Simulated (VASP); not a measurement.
A run of VASP 6.6.1:

INCAR

```
ALGO = Normal
EDIFF = 1E-6
ENCUT = 520
GGA = PE
ISIF = 2
ISMEAR = 0
LASPH = True
LCHARG = False
LREAL = False
LWAVE = False
NBANDS = 29
NELM = 100
PREC = Accurate
SIGMA = 0.1
```

Contents of KPOINTS:

```
k-points
0
Gamma
  6 6 6
```

File POSCAR:

```
Rb4O
1.0
   -4.4021877608      4.4021877608      4.4021877608
    4.4021877608     -4.4021877608      4.4021877608
    4.4021877608      4.4021877608     -4.4021877608
Rb O
4 1
Direct
    0.0000000000      0.6649189432      0.0000000000
    0.3350810568      0.3350810568      0.3350810568
    0.0000000000      0.0000000000      0.6649189432
    0.6649189432      0.0000000000      0.0000000000
    0.0000000000      0.0000000000      0.0000000000
```

Potentials or basis: VASP PAW PBE potentials, release 64 (Rb_sv, O).

Run with:

```console
$ cat potpaw_PBE.64/Rb_sv/POTCAR potpaw_PBE.64/O/POTCAR > POTCAR
$ mpirun -np 1 vasp_std > vasp.out
```

Hardware: 1 thread of Intel(R) Xeon(R) Platinum 8488C (Sapphire Rapids), with other jobs on the host.

Question: How long does it take, and how much memory?

Answer: Run time: 4.3 min on 1 thread of Intel(R) Xeon(R) Platinum 8488C (Sapphire Rapids), on a shared host, peak memory 0.56 GiB. Counts: scf iterations 18, k points 16.
